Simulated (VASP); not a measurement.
Input of a VASP 6.6.1 run:

File POSCAR:

```
BeS
1.0
    0.0000000000      2.4818449100      2.4818449100
    2.4818449100      0.0000000000      2.4818449100
    2.4818449100      2.4818449100      0.0000000000
Be S
1 1
Direct
    0.0000000000      0.0000000000      0.0000000000
    0.2500000000      0.2500000000      0.2500000000
```

The input INCAR.step1:

```
SYSTEM = BeS
PREC     = Accurate       ! precision mode
ENCUT    = 520            ! plane-wave cutoff, eV
ISMEAR   = -1             ! smearing method
SIGMA    = 0.02           ! smearing width, eV
LREAL    = .False.        ! projectors in reciprocal space
LASPH    = .True.         ! aspherical terms in the spheres
NELM     = 60             ! most SCF steps
GGA      = PE             ! functional
ALGO     = Normal         ! electronic algorithm
EDIFF    = 1E-4           ! SCF threshold, eV
LWAVE    = .True.         ! write WAVECAR
LCHARG   = .False.        ! write CHGCAR
```

INCAR.step2

```
SYSTEM = BeS
PREC     = Accurate       ! precision mode
ENCUT    = 520            ! plane-wave cutoff, eV
EDIFF    = 1E-6           ! SCF threshold, eV
ISMEAR   = -1             ! smearing method
SIGMA    = 0.02           ! smearing width, eV
LREAL    = .False.        ! projectors in reciprocal space
LASPH    = .True.         ! aspherical terms in the spheres
NELM     = 60             ! most SCF steps
ALGO     = Normal         ! electronic algorithm
ISIF     = 2              ! what is computed and relaxed
LWAVE    = .False.        ! write WAVECAR
LCHARG   = .False.        ! write CHGCAR
METAGGA  = R2SCAN         ! meta-GGA
LMIXTAU  = .True.       
IBRION   = 2              ! ionic algorithm
NSW      = 50             ! ionic steps
EDIFFG   = -0.01          ! ionic threshold
ISTART   = 1
```

Contents of KPOINTS:

```
regular mesh
0
Gamma
  10 10 10
  0 0 0
```

Potentials or basis: VASP PAW PBE potentials, release 64 (Be, S).

Launch:

```bash
$ cat potpaw_PBE.64/Be/POTCAR potpaw_PBE.64/S/POTCAR > POTCAR
$ cp INCAR.step1 INCAR
$ mpirun -np 1 vasp_std > vasp.out
$ cp INCAR.step2 INCAR
$ mpirun -np 1 vasp_std > vasp.out
```

What does it give for the band gap on the k mesh?

3.72 eV (least direct gap 6.08 eV).

Final structure:
```
CELL_PARAMETERS angstrom
0.00000 2.48184 2.48184
2.48184 0.00000 2.48184
2.48184 2.48184 0.00000
ATOMIC_POSITIONS crystal
Be 0.00000 0.00000 0.00000
S 0.25000 0.25000 0.25000
```

Caveat: the relaxation stopped at its first step, so nothing moved. A k mesh can miss the band edges.

A run of the r2SCAN relaxation behind this (2 atoms in its input) took 24 s of wall time on one MPI rank of Intel Xeon 6975P-C (Granite Rapids). The host was shared, so the time is rough.
